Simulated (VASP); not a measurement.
Input of a VASP 6.6.1 run:

INCAR

```
PREC     = Accurate       # precision mode
ENCUT    = 520            # plane-wave cutoff, eV
EDIFF    = 1E-6           # SCF threshold, eV
ISMEAR   = 0              # smearing method
SIGMA    = 0.01           # smearing width, eV
LREAL    = Auto         
LASPH    = T              # aspherical terms in the spheres
NELM     = 200            # most SCF steps
ALGO     = Normal         # electronic algorithm
ISIF     = 2              # what is computed and relaxed
LWAVE    = F              # write WAVECAR
LCHARG   = F              # write CHGCAR
ISPIN    = 2              # spin polarisation
MAGMOM   = 0 0 0 0.01 0 0 0 0 0 0 0 0 0 0 0.01 0 0 0.01 0 0.04 0 0.01 0 0 0 0.29 0 0.02 0 0 0 0.21 0 0.01 0 0 # initial moments
LORBIT   = 11             # projections on sites
NUPDOWN  = 1.0            # fixed moment
GGA      = PE             # functional
NELECT   = 143.0        
NBANDS   = 99             # bands
GGA_COMPAT= F            
ISYM     = -1
```

Contents of KPOINTS:

```
explicit points
1
Reciprocal
  0.25000000   0.25000000   0.25000000 1
```

POSCAR

```
B17HN18
1.0
    7.4650312800      0.0000000000      0.0000000000
   -3.7325156400      6.4649067300      0.0000000000
    0.0000000000      0.0000000000      6.4954828800
B N H
17 18 1
Direct
    0.1125707792      0.2225530942      0.2493853554
    0.2231500644      0.1104909666      0.7518133880
    0.1123262839      0.5555856021      0.2490618787
    0.2275472582      0.4466345297      0.7489549864
    0.1122377129      0.8890222736      0.2493083759
    0.2229616138      0.7780147278      0.7495703104
    0.4459839800      0.2228760725      0.2492269375
    0.5554485573      0.1103213554      0.7520952974
    0.4460243069      0.5555384404      0.2491786084
    0.4458781773      0.8890494760      0.2494872822
    0.5587966268      0.7793286224      0.7487884780
    0.7790753807      0.2225551832      0.2493787016
    0.8911991034      0.1149629355      0.7496861276
    0.7785911062      0.5555370093      0.2493824598
    0.8860540142      0.4476245764      0.7483407278
    0.7789725985      0.8888687441      0.2491374847
    0.8883691887      0.7778197028      0.7478414401
    0.1134551754      0.2234517588      0.7499070622
    0.2230794097      0.1116402424      0.2498841808
    0.1125791864      0.5561842608      0.7491209153
    0.2230978605      0.4449584544      0.2490154259
    0.1122085989      0.8888023856      0.7496520357
    0.2231591392      0.7783410318      0.2492459882
    0.4394908522      0.2107632469      0.7558378330
    0.5565049216      0.1116573663      0.2497522335
    0.4443569670      0.5650414041      0.7479955663
    0.5563834060      0.4448732579      0.2490285760
    0.4456442117      0.8886974898      0.7500182077
    0.5565467551      0.7784155493      0.2492745652
    0.7787322760      0.2238385151      0.7503187044
    0.8898386942      0.1117068455      0.2493292273
    0.7863821459      0.5639336508      0.7450842477
    0.8898225352      0.4449806583      0.2491750851
    0.7816458584      0.8939932591      0.7489811622
    0.8898236723      0.7784219839      0.2487578680
    0.5241109256      0.3710752566      0.7544736789
```

Potentials or basis: VASP PAW PBE potentials, release 64 (B, N, H).

Command:

```console
$ cat potpaw_PBE.64/B/POTCAR potpaw_PBE.64/N/POTCAR potpaw_PBE.64/H/POTCAR > POTCAR
$ mpirun -np 1 vasp_std > vasp.out
```

(1) What does it give for the largest force?

## Answers

(1) 0.040 eV/Å.

Caveat: the cell carries a net charge on a neutralising background, which shifts energy and pressure; the total moment is fixed, so each spin has its own Fermi level and the state may be an excited one.

The PBE single point behind this (36 atoms in its input) took 2.4 min of wall time on one MPI rank of Intel Xeon Platinum 8488C (Sapphire Rapids). The host was shared, so the time is rough.
